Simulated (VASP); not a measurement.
# I (Fd-3m) in VASP: single point with LDA

Aim: the single point of I with LDA.

Everything below comes from runs of VASP 6.6.1. Logs are shortened: lines on timing, memory, paths and dates and some standing lists are left out, and cuts for length are marked.

**1. The cell of the first run**

Symmetry: Fd-3m, No. 227, cubic system. The conventional cell has a = 6.980 Å, b = 6.980 Å, c = 6.980 Å, α = 90.00°, β = 90.00°, γ = 90.00°. Within 4.0 Å of I (site symmetry -43m) lie 4 I at 3.02 Å.

**2. Single point, LDA**

The input, INCAR:

```
ALGO = Normal
EDIFF = 1E-6
ENCUT = 520
ISIF = 2
ISMEAR = -1
LASPH = True
LCHARG = False
LREAL = False
LWAVE = False
NBANDS = 14
NELM = 60
PREC = Accurate
SIGMA = 0.05
```

The input, KPOINTS:

```
k-points
0
Gamma
  8 8 8
```

The input, POSCAR:

```
I
1.0
    0.0000000000      3.4897660234      3.4897660234
    3.4897660234      0.0000000000      3.4897660234
    3.4897660234      3.4897660234      0.0000000000
I
2
Direct
   -0.1250000000     -0.1250000000     -0.1250000000
    0.1250000000      0.1250000000      0.1250000000
```

Potentials or basis: VASP PAW LDA potentials, release 64 (I).

On the command line:

```bash
> cat potpaw_LDA.64/I/POTCAR > POTCAR
> mpirun -np 1 vasp_std > vasp.out
```

OUTCAR:

```text
EDIFF = 1E-6
   ENCUT = 520
   ISIF = 2
   ISMEAR = -1
   LASPH = True
   LREAL = False
   NELM = 60
   PREC = Accurate

 ion  position               nearest neighbor table
   1  0.875  0.875  0.875-   2 3.02   2 3.02   2 3.02   2 3.02
   2  0.125  0.125  0.125-   1 3.02   1 3.02   1 3.02   1 3.02

  LATTYP: Found a face centered cubic cell.
 ALAT       =     6.9795320468

  Lattice vectors:

 A1 = (   0.0000000000,   3.4897660234,   3.4897660234)
 A2 = (   3.4897660234,   0.0000000000,   3.4897660234)
 A3 = (   3.4897660234,   3.4897660234,   0.0000000000)

Analysis of symmetry for initial positions (statically):
=====================================================================
 Subroutine PRICEL returns:
 Original cell was already a primitive cell.

 Routine SETGRP: Setting up the symmetry group for a
 face centered cubic supercell.

 Subroutine GETGRP returns: Found 48 space group operations
 (whereof 12 operations were pure point group operations)
 out of a pool of 48 trial point group operations.

The static configuration has the point symmetry D_3d.
 The point group associated with its full space group is O_h .

Analysis of symmetry for dynamics (positions and initial velocities):
=====================================================================
 Subroutine PRICEL returns:
 Original cell was already a primitive cell.

 Routine SETGRP: Setting up the symmetry group for a
 face centered cubic supercell.

 Subroutine GETGRP returns: Found 48 space group operations
 (whereof 12 operations were pure point group operations)
 out of a pool of 48 trial point group operations.

The dynamic configuration has the point symmetry D_3d.
 The point group associated with its full space group is O_h .

 Subroutine INISYM returns: Found 48 space group operations
 (whereof 12 operations are pure point group operations),
 and found     1 'primitive' translations

----------------------------------------------------------------------------------------

                                     Primitive cell

  volume of cell :      85.0000

  direct lattice vectors                    reciprocal lattice vectors
     0.000000000  3.489766023  3.489766023    -0.143276081  0.143276081  0.143276081
     3.489766023  0.000000000  3.489766023     0.143276081 -0.143276081  0.143276081
     3.489766023  3.489766023  0.000000000     0.143276081  0.143276081 -0.143276081

  length of vectors
     4.935274440  4.935274440  4.935274440     0.248161452  0.248161452  0.248161452

  position of ions in fractional coordinates (direct lattice)
     0.875000000  0.875000000  0.875000000
     0.125000000  0.125000000  0.125000000

  ion indices of the primitive-cell ions
   primitive index   ion index
                 1           1
                 2           2

----------------------------------------------------------------------------------------

 KPOINTS: k-points

Automatic generation of k-mesh.
 Grid dimensions read from file:
 generate k-points for:    8    8    8

 Generating k-lattice:

  Cartesian coordinates                     Fractional coordinates (reciprocal lattice)
    -0.017909510  0.017909510  0.017909510     0.125000000  0.000000000  0.000000000
     0.017909510 -0.017909510  0.017909510     0.000000000  0.125000000  0.000000000
     0.017909510  0.017909510 -0.017909510     0.000000000  0.000000000  0.125000000

  Length of vectors
     0.031020182  0.031020182  0.031020182

  Shift w.r.t. Gamma in fractional coordinates (k-lattice)
     0.000000000  0.000000000  0.000000000

 Subroutine IBZKPT returns following result:
 ===========================================

 Found     29 irreducible k-points:

 Following reciprocal coordinates:
            Coordinates               Weight
  0.000000  0.000000  0.000000      1.000000
  0.125000  0.000000  0.000000      8.000000
  0.250000  0.000000  0.000000      8.000000
  0.375000  0.000000  0.000000      8.000000
  0.500000  0.000000  0.000000      4.000000
  0.125000  0.125000  0.000000      6.000000
[... 16 lines left out ...]
  0.500000  0.250000  0.125000     48.000000
 -0.375000  0.250000  0.125000     24.000000
 [... further k-points ...]
   k-points           NKPTS =     29   k-points in BZ     NKDIM =     29   number of bands    NBANDS=     14
   number of dos      NEDOS =    301   number of ions     NIONS =      2
   total plane-waves  NPLWV =  64000
   dimension x,y,z NGX =    40 NGY =   40 NGZ =   40
   dimension x,y,z NGXF=    80 NGYF=   80 NGZF=   80
   ions per type =               2
   NGX,Y,Z   is equivalent  to a cutoff of  13.47, 13.47, 13.47 a.u.
   NGXF,Y,Z  is equivalent  to a cutoff of  26.95, 26.95, 26.95 a.u.
 SYSTEM =  unknown system
   PREC   = accura    normal or accurate (medium, high low for compatibility)
   ISTART =      0    job   : 0-new  1-cont  2-samecut
   ICHARG =      2    charge: 1-file 2-atom 10-const
   ISPIN  =      1    spin polarized calculation?
   LNONCOLLINEAR =      F non collinear calculations
   LSORBIT =      F    spin-orbit coupling
   LASPH  =      T    aspherical Exc in radial PAW
   ENCUT  =  520.0 eV  38.22 Ry    6.18 a.u.   9.18  9.18  9.18*2*pi/ulx,y,z
   NELM   =     60;   NELMIN=  2; NELMDL= -5     # of ELM steps
   EDIFF  = 0.1E-05   stopping-criterion for ELM
   LREAL  =      F    real-space projection
   EDIFFG = 0.1E-04   stopping-criterion for IOM
   NSW    =      0    number of steps for IOM
   IBRION =     -1    ionic relax: 0-MD 1-quasi-New 2-CG
   NFREE  =      0    steps in history (QN), initial steepest desc. (CG)
   ISIF   =      2    stress and relaxation
   ISYM   =      2    0-nonsym 1-usesym 2-fastsym
   POTIM  = 0.5000    time-step for ionic-motion
   TEBEG  =    0.0;   TEEND  =   0.0 temperature during run
   PSTRESS=    0.0 pullay stress
   NELECT =      14.0000    total number of electrons
   NUPDOWN=      -1.0000    fix difference up-down
   EMIN   =  10.00;   EMAX   =-10.00  energy-range for DOS
   EFERMI =   0.00;   METHOD = LEGACY
   ISMEAR =    -1;   SIGMA  =   0.05  broadening in eV -4-tet -1-fermi 0-gaus
   EFERMI_NEDOS =   21; number of points for ismear=-14 and -15
   IALGO  =     38    algorithm
   IMIX   =      4    mixing-type and parameters
     AMIX     =   0.40;   BMIX     =  1.00
     AMIX_MAG =   1.60;   BMIX_MAG =  1.00
  volume/ion in A,a.u.               =      42.50       286.80
  Fermi-wavevector in a.u.,A,eV,Ry     =   0.897383  1.695808 10.956722  0.805296
  Thomas-Fermi vector in A             =   2.019960
   LORBIT       =      0    0 simple, 1 ext, 2 COOP (PROOUT), +10 PAW based schemes
   GGA     = CA    functional components
   LHFCALC =     F    Hartree Fock is set to
   AEXX    =    0.0000 exact exchange contribution
   IVDW    =     0    specifies the selected vdW correction
   LEPSILON=     F    determine dielectric tensor
   LRPA    =     F    only Hartree local field effects (RPA)
 non-spin polarized calculation
  energy-cutoff  :      520.00
  volume of cell :       85.00
 maximum number of plane-waves:      2305
 NGX is ok and might be reduce to    40

 number of electron      14.0000000 magnetization

 Free energy of the ion-electron system (eV)
  ---------------------------------------------------
  ext. energy  EPLUGINS =         0.00000000
  ---------------------------------------------------
  free energy    TOTEN  =        -2.40807917 eV

  energy without entropy =       -2.38523473  energy(sigma->0) =       -2.39665695

 E-fermi :   3.5800     XC(G=0):  -8.1757

 val. band max:        3.5192333774   @ k =   0.3750   0.2500   0.0000
 cond. band min:       3.5819416443   @ k =  -0.2500   0.2500   0.0000
 fundamental gap:      0.0627082669
 Fermi energy:         3.5800054735

 k-point     1 :       0.0000    0.0000    0.0000
  band No.  band energies     occupation
      1     -11.4009      2.00000
      2      -7.4532      2.00000
      3      -0.4954      2.00000
      4      -0.4954      2.00000
      5      -0.4954      2.00000
      6       1.9559      2.00000
      7       1.9559      2.00000
      8       1.9559      2.00000
      9       6.9995      0.00000
     10       9.5512      0.00000
     11       9.5512      0.00000
     12      11.1491      0.00000
     13      11.1491      0.00000
     14      11.1491      0.00000

 k-point     2 :       0.1250    0.0000    0.0000
  band No.  band energies     occupation
      1     -11.3203      2.00000
      2      -7.6337      2.00000
      3      -0.6006      2.00000
      4      -0.6006      2.00000
      5      -0.5369      2.00000
      6       2.1187      2.00000
      7       2.1187      2.00000
      8       2.1202      2.00000
      9       7.3810      0.00000
     10       9.2649      0.00000
     11       9.2649      0.00000
     12      10.8639      0.00000
     13      11.8350      0.00000
     14      11.8350      0.00000

 k-point     3 :       0.2500    0.0000    0.0000
  band No.  band energies     occupation
      1     -11.0957      2.00000
      2      -8.0831      2.00000
      3      -0.8134      2.00000
      4      -0.8134      2.00000
      5      -0.6855      2.00000
      6       2.4630      2.00000
      7       2.4630      2.00000
      8       2.6682      2.00000
      9       8.1512      0.00000
     10       9.0777      0.00000
     11       9.0777      0.00000
     12      10.5932      0.00000
     13      12.8180      0.00000
     14      13.0269      0.00000
[... 324 lines left out ...]
 k-point    23 :       0.5000    0.2500    0.1250
  band No.  band energies     occupation
      1     -10.5863      2.00000
      2      -8.8883      2.00000
      3      -1.7092      2.00000
      4      -1.2425      2.00000
      5       0.2511      2.00000
      6       2.1591      2.00000
      7       3.3123      1.99059
      8       3.6702      0.28299
      9       8.3679      0.00000
     10       8.5723      0.00000
     11       9.9965      0.00000
     12      11.0590      0.00000
     13      12.1761      0.00000
     14      12.7472      0.00000

 k-point    24 :      -0.3750    0.2500    0.1250
  band No.  band energies     occupation
      1     -10.4054      2.00000
      2      -9.1286      2.00000
      3      -1.8126      2.00000
      4      -1.3134      2.00000
      5       0.2816      2.00000
      6       2.3758      2.00000
      7       3.3664      1.97249
      8       3.8491      0.00916
      9       8.1143      0.00000
     10       8.8443      0.00000
     11       9.9136      0.00000
     12      10.8010      0.00000
     13      12.0716      0.00000
     14      13.0291      0.00000

 [... further k-points ...]
[... 5 lines left out ...]
  --------------------------------------------------------------------------------------
  -------------------------------------------------------------------------------------
  Total        3.4288998      3.4288998      3.4288998      0.0000000      0.0000000     -0.0000000
  in kB       64.6318306     64.6318306     64.6318306      0.0000000      0.0000000     -0.0000000
  external PRESSURE =      64.6318306 kB  Pullay stress =       0.0000000 kB

 VOLUME and BASIS-vectors are now :
 -----------------------------------------------------------------------------
  energy-cutoff  :      520.00
  volume of cell :       85.00
      direct lattice vectors                 reciprocal lattice vectors
     0.000000000  3.489766023  3.489766023    -0.143276081  0.143276081  0.143276081
     3.489766023  0.000000000  3.489766023     0.143276081 -0.143276081  0.143276081
     3.489766023  3.489766023  0.000000000     0.143276081  0.143276081 -0.143276081

 POSITION                                       TOTAL-FORCE (eV/Angst)
 -----------------------------------------------------------------------------------
      6.10709      6.10709      6.10709        -0.000000     -0.000000     -0.000000
      0.87244      0.87244      0.87244         0.000000      0.000000      0.000000
 -----------------------------------------------------------------------------------
    total drift:                                0.000000      0.000000     -0.000000

  FREE ENERGIE OF THE ION-ELECTRON SYSTEM (eV)
  ---------------------------------------------------
  free  energy   TOTEN  =        -2.4080791652 eV

  energy  without entropy=       -2.3852347252  energy(sigma->0) =       -2.39665695
```

Run time: 16 s. Hardware: 1 thread of Intel Xeon 8481C, shared host; peak memory 0.19 GiB.

Results:

- Free energy: -2.4081 eV
- Pressure: 6.5 GPa
- Band gap on the k mesh: zero (bands 7 and 8 overlap by 2.36 eV)

Caveat: the cell stands under pressure; spin-orbit coupling is left out, which moves the levels of the heavy elements.

The gap in the log of VASP goes by the Fermi energy; the results here count the filled bands.